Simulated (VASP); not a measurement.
# OsPd4 (P6/mmm) in VASP: single point with PBE

Aim: the single point of OsPd4 with PBE.

Program: VASP 6.6.1. These are calculated values, not measurements. Logs are shortened: lines on timing, memory, paths and dates and some standing lists are left out, and cuts for length are marked.

**1. The cell of the first run**

The structure is hexagonal, space group P6/mmm (No. 191). The conventional cell has a = 4.537 Å, b = 4.537 Å, c = 5.232 Å, α = 90.00°, β = 90.00°, γ = 120.00°. Pd (site symmetry -6m2) has 5 Pd at 2.62 Å within 3.5 Å. Pd (site symmetry -6m2) has 5 Pd at 2.62 Å and 3 Os at 2.62 Å within 3.5 Å. Os (site symmetry 6/mmm) has 6 Pd at 2.62 Å within 3.5 Å.

The cell was generated, and may not be a known phase.

**2. Single point, PBE, collinear spin**

File INCAR:

```
ALGO     = Normal         # electronic algorithm
EDIFF    = 1E-6           # SCF threshold, eV
ENCUT    = 600            # plane-wave cutoff, eV
GGA      = PE             # functional
GGA_COMPAT= False        
ISIF     = 2              # what is computed and relaxed
ISMEAR   = 0              # smearing method
ISPIN    = 2              # spin polarisation
KPAR     = 4            
LASPH    = True           # aspherical terms in the spheres
LCHARG   = False          # write CHGCAR
LMAXMIX  = 4              # l up to which the mixer works
LORBIT   = 11             # projections on sites
LREAL    = False          # projectors in reciprocal space
LWAVE    = False          # write WAVECAR
MAGMOM   = 0.17 0.17 0.22 0.22 1.73 # initial moments
NBANDS   = 36             # bands
NELM     = 200            # most SCF steps
PREC     = Accurate       # precision mode
SIGMA    = 0.1            # smearing width, eV
```

File KPOINTS:

```
k-points
0
Gamma
  12 12 8
```

File POSCAR:

```
OsPd4
1.0
    4.5369404203      0.0000000000      0.0000000000
   -2.2684702102      3.9291056595      0.0000000000
    0.0000000000      0.0000000000      5.2318632433
Pd Os
4 1
Direct
    0.3333333333      0.6666666667      0.0000000000
    0.6666666667      0.3333333333      0.0000000000
    0.3333333333      0.6666666667      0.5000000000
    0.6666666667      0.3333333333      0.5000000000
    0.0000000000      0.0000000000      0.5000000000
```

Potentials or basis: VASP PAW PBE potentials, release 64 (Pd, Os).

On the command line:

```
cat potpaw_PBE.64/Pd/POTCAR potpaw_PBE.64/Os/POTCAR > POTCAR
mpirun -np 4 vasp_std > vasp.out
```

OUTCAR:

```text
EDIFF = 1E-6
   ENCUT = 600
   GGA = PE
   ISIF = 2
   ISMEAR = 0
   ISPIN = 2
   LASPH = True
   LORBIT = 11
   LREAL = False
   NELM = 200
   PREC = Accurate

 ion  position               nearest neighbor table
   1  0.333  0.667  0.000-   3 2.62   3 2.62   2 2.62   2 2.62   2 2.62
   2  0.667  0.333  0.000-   4 2.62   4 2.62   1 2.62   1 2.62   1 2.62
   3  0.333  0.667  0.500-   1 2.62   1 2.62   4 2.62   5 2.62   4 2.62   5 2.62   5 2.62   4 2.62

   4  0.667  0.333  0.500-   2 2.62   2 2.62   3 2.62   5 2.62   3 2.62   5 2.62   5 2.62   3 2.62

   5  0.000  0.000  0.500-   3 2.62   4 2.62   4 2.62   3 2.62   4 2.62   3 2.62

  LATTYP: Found a hexagonal cell.
 ALAT       =     4.5369404203
 C/A-ratio  =     1.1531699248

  Lattice vectors:

 A1 = (   4.5369404203,   0.0000000000,   0.0000000000)
 A2 = (  -2.2684702102,   3.9291056595,   0.0000000000)
 A3 = (   0.0000000000,   0.0000000000,   5.2318632433)

Analysis of symmetry for initial positions (statically):
=====================================================================
 Subroutine PRICEL returns:
 Original cell was already a primitive cell.

 Routine SETGRP: Setting up the symmetry group for a
 hexagonal supercell.

 Subroutine GETGRP returns: Found 24 space group operations
 (whereof 24 operations were pure point group operations)
 out of a pool of 24 trial point group operations.

The static configuration has the point symmetry D_6h.

Analysis of symmetry for dynamics (positions and initial velocities):
=====================================================================
 Subroutine PRICEL returns:
 Original cell was already a primitive cell.

 Routine SETGRP: Setting up the symmetry group for a
 hexagonal supercell.

 Subroutine GETGRP returns: Found 24 space group operations
 (whereof 24 operations were pure point group operations)
 out of a pool of 24 trial point group operations.

The dynamic configuration has the point symmetry D_6h.

Analysis of structural, dynamic, and magnetic symmetry:
=====================================================================
 Subroutine PRICEL returns:
 Original cell was already a primitive cell.

 Routine SETGRP: Setting up the symmetry group for a
 hexagonal supercell.

 Subroutine GETGRP returns: Found 24 space group operations
 (whereof 24 operations were pure point group operations)
 out of a pool of 24 trial point group operations.

The overall configuration has the point symmetry D_6h.

 Subroutine INISYM returns: Found 24 space group operations
 (whereof 24 operations are pure point group operations),
 and found     1 'primitive' translations

----------------------------------------------------------------------------------------

                                     Primitive cell

  volume of cell :      93.2638

  direct lattice vectors                    reciprocal lattice vectors
     4.536940420  0.000000000  0.000000000     0.220412857  0.127255422  0.000000000
    -2.268470210  3.929105659  0.000000000     0.000000000  0.254510845  0.000000000
     0.000000000  0.000000000  5.231863243     0.000000000  0.000000000  0.191136494

  length of vectors
     4.536940420  4.536940420  5.231863243     0.254510845  0.254510845  0.191136494

  position of ions in fractional coordinates (direct lattice)
     0.333333333  0.666666667  0.000000000
     0.666666667  0.333333333  0.000000000
     0.333333333  0.666666667  0.500000000
     0.666666667  0.333333333  0.500000000
     0.000000000  0.000000000  0.500000000

  ion indices of the primitive-cell ions
   primitive index   ion index
                 1           1
                 2           2
                 3           3
                 4           4
                 5           5

----------------------------------------------------------------------------------------

 KPOINTS: k-points

Automatic generation of k-mesh.
 Grid dimensions read from file:
 generate k-points for:   12   12    8

 Generating k-lattice:

  Cartesian coordinates                     Fractional coordinates (reciprocal lattice)
     0.018367738  0.010604619  0.000000000     0.083333333  0.000000000  0.000000000
     0.000000000  0.021209237  0.000000000     0.000000000  0.083333333  0.000000000
     0.000000000  0.000000000  0.023892062     0.000000000  0.000000000  0.125000000

  Length of vectors
     0.021209237  0.021209237  0.023892062

  Shift w.r.t. Gamma in fractional coordinates (k-lattice)
     0.000000000  0.000000000  0.000000000

 Subroutine IBZKPT returns following result:
 ===========================================

 Found     95 irreducible k-points:

 Following reciprocal coordinates:
            Coordinates               Weight
  0.000000  0.000000  0.000000      1.000000
  0.083333  0.000000  0.000000      6.000000
  0.166667 -0.000000  0.000000      6.000000
  0.250000 -0.000000  0.000000      6.000000
  0.333333 -0.000000  0.000000      6.000000
  0.416667 -0.000000  0.000000      6.000000
[... 16 lines left out ...]
  0.250000 -0.000000  0.125000     12.000000
  0.333333 -0.000000  0.125000     12.000000
 [... further k-points ...]
   k-points           NKPTS =     95   k-points in BZ     NKDIM =     95   number of bands    NBANDS=     36
   number of dos      NEDOS =    301   number of ions     NIONS =      5
   total plane-waves  NPLWV =  54432
   dimension x,y,z NGX =    36 NGY =   36 NGZ =   42
   dimension x,y,z NGXF=    72 NGYF=   72 NGZF=   84
   ions per type =               4   1
   NGX,Y,Z   is equivalent  to a cutoff of  13.19, 13.19, 13.35 a.u.
   NGXF,Y,Z  is equivalent  to a cutoff of  26.38, 26.38, 26.69 a.u.
 SYSTEM =  unknown system
   PREC   = accura    normal or accurate (medium, high low for compatibility)
   ISTART =      0    job   : 0-new  1-cont  2-samecut
   ICHARG =      2    charge: 1-file 2-atom 10-const
   ISPIN  =      2    spin polarized calculation?
   LNONCOLLINEAR =      F non collinear calculations
   LSORBIT =      F    spin-orbit coupling
   LASPH  =      T    aspherical Exc in radial PAW
   ENCUT  =  600.0 eV  44.10 Ry    6.64 a.u.   9.06  9.06 10.45*2*pi/ulx,y,z
   NELM   =    200;   NELMIN=  2; NELMDL= -5     # of ELM steps
   EDIFF  = 0.1E-05   stopping-criterion for ELM
   LREAL  =      F    real-space projection
   EDIFFG = 0.1E-04   stopping-criterion for IOM
   NSW    =      0    number of steps for IOM
   IBRION =     -1    ionic relax: 0-MD 1-quasi-New 2-CG
   NFREE  =      0    steps in history (QN), initial steepest desc. (CG)
   ISIF   =      2    stress and relaxation
   ISYM   =      2    0-nonsym 1-usesym 2-fastsym
   POTIM  = 0.5000    time-step for ionic-motion
   TEBEG  =    0.0;   TEEND  =   0.0 temperature during run
   PSTRESS=    0.0 pullay stress
   NELECT =      48.0000    total number of electrons
   NUPDOWN=      -1.0000    fix difference up-down
   EMIN   =  10.00;   EMAX   =-10.00  energy-range for DOS
   EFERMI =   0.00;   METHOD = LEGACY
   ISMEAR =     0;   SIGMA  =   0.10  broadening in eV -4-tet -1-fermi 0-gaus
   EFERMI_NEDOS =   21; number of points for ismear=-14 and -15
   IALGO  =     38    algorithm
   IMIX   =      4    mixing-type and parameters
     AMIX     =   0.40;   BMIX     =  1.00
     AMIX_MAG =   1.60;   BMIX_MAG =  1.00
  volume/ion in A,a.u.               =      18.65       125.88
  Fermi-wavevector in a.u.,A,eV,Ry     =   1.311951  2.479227 23.418547  1.721215
  Thomas-Fermi vector in A             =   2.442377
   LORBIT       =     11    0 simple, 1 ext, 2 COOP (PROOUT), +10 PAW based schemes
   GGA     = PE    functional components
   LHFCALC =     F    Hartree Fock is set to
   AEXX    =    0.0000 exact exchange contribution
   IVDW    =     0    specifies the selected vdW correction
   LEPSILON=     F    determine dielectric tensor
   LRPA    =     F    only Hartree local field effects (RPA)
 spin polarized calculation
 Gauss-broadening in eV      SIGMA  =   0.10
  energy-cutoff  :      600.00
  volume of cell :       93.26
 maximum number of plane-waves:      3135
   NGX = 19   NGY = 19   NGZ = 21

 number of electron      48.0000004 magnetization       2.3713147

 Free energy of the ion-electron system (eV)
  ---------------------------------------------------
  ext. energy  EPLUGINS =         0.00000000
  ---------------------------------------------------
  free energy    TOTEN  =       -27.53303255 eV

  energy without entropy =      -27.51327723  energy(sigma->0) =      -27.52315489

 E-fermi :   6.5565     XC(G=0): -11.6953

 val. band max:        6.5549638417   @ k =   0.3333   0.2500   0.0000
 cond. band min:       6.5618594217   @ k =   0.2500  -0.0000   0.2500
 fundamental gap:      0.0068955799
 Fermi energy:         6.5565461159

 spin component 1

 k-point     1 :       0.0000    0.0000    0.0000
  band No.  band energies     occupation
      1      -0.4684      1.00000
      2       1.5091      1.00000
      3       2.4422      1.00000
      4       2.4422      1.00000
      5       2.8097      1.00000
      6       2.8593      1.00000
[... 925 lines left out ...]
     35      15.4362      0.00000
     36      18.0977      0.00000

 [... further k-points ...]

 spin component 2

 k-point     1 :       0.0000    0.0000    0.0000
  band No.  band energies     occupation
      1      -0.3308      1.00000
      2       1.6787      1.00000
      3       2.5327      1.00000
      4       2.5327      1.00000
      5       2.9039      1.00000
      6       3.0601      1.00000
[... 925 lines left out ...]
     35      15.7811      0.00000
     36      18.2644      0.00000

 [... further k-points ...]

------------------------ aborting loop because EDIFF is reached ----------------------------------------

  FORCE on cell =-STRESS in cart. coord.  units (eV):
  Direction    XX          YY          ZZ          XY          YZ          ZX
  --------------------------------------------------------------------------------------
  -------------------------------------------------------------------------------------
  Total       -0.2537593     -0.2537593     -0.2235634      0.0000000      0.0000000      0.0000000
  in kB       -4.3593257     -4.3593257     -3.8405921      0.0000000      0.0000000      0.0000000
  external PRESSURE =      -4.1864145 kB  Pullay stress =       0.0000000 kB

 VOLUME and BASIS-vectors are now :
 -----------------------------------------------------------------------------
  energy-cutoff  :      600.00
  volume of cell :       93.26
      direct lattice vectors                 reciprocal lattice vectors
     4.536940420  0.000000000  0.000000000     0.220412857  0.127255422  0.000000000
    -2.268470210  3.929105659  0.000000000     0.000000000  0.254510845  0.000000000
     0.000000000  0.000000000  5.231863243     0.000000000  0.000000000  0.191136494

 POSITION                                       TOTAL-FORCE (eV/Angst)
 -----------------------------------------------------------------------------------
     -0.00000      2.61940      0.00000         0.000000     -0.000000      0.000000
      2.26847      1.30970      0.00000        -0.000000      0.000000     -0.000000
     -0.00000      2.61940      2.61593        -0.000000      0.000000     -0.000000
      2.26847      1.30970      2.61593        -0.000000      0.000000     -0.000000
      0.00000      0.00000      2.61593         0.000000      0.000000     -0.000000
 -----------------------------------------------------------------------------------
    total drift:                                0.000000      0.000000      0.000000

  FREE ENERGIE OF THE ION-ELECTRON SYSTEM (eV)
  ---------------------------------------------------
  free  energy   TOTEN  =       -27.5330325481 eV

  energy  without entropy=      -27.5132772337  energy(sigma->0) =      -27.52315489

 total charge

# of ion       s       p       d       tot
------------------------------------------
    1        0.435   0.306   8.518   9.259
    2        0.435   0.306   8.518   9.259
    3        0.591   0.550   8.472   9.613
    4        0.591   0.550   8.472   9.613
    5        0.599   0.399   5.765   6.763
--------------------------------------------------
tot          2.651   2.111  39.746  44.508

 magnetization (x)

# of ion       s       p       d       tot
------------------------------------------
    1       -0.004  -0.012   0.116   0.100
    2       -0.004  -0.012   0.116   0.100
    3       -0.008  -0.012   0.163   0.143
    4       -0.008  -0.012   0.163   0.143
    5        0.074   0.010   1.718   1.801
--------------------------------------------------
tot          0.049  -0.039   2.277   2.288
```

Wall time 6.5 min (4 MPI ranks of AMD EPYC 7R43 (Zen 3), shared host); peak memory 0.63 GiB.

Results:

```
Free energy                                           : -27.5330 eV
Pressure                                              : -0.4 GPa
Net moment                                            : 2.37 μB per cell
Site moments                                          : Pd +0.10, +0.14 (each value once); Os +1.80 μB
Valence electrons inside the program's atomic spheres : Pd 9.26, 9.61 (each value once); Os 6.76
```

Caveat: spin-orbit coupling is left out, which moves the levels of the heavy elements.
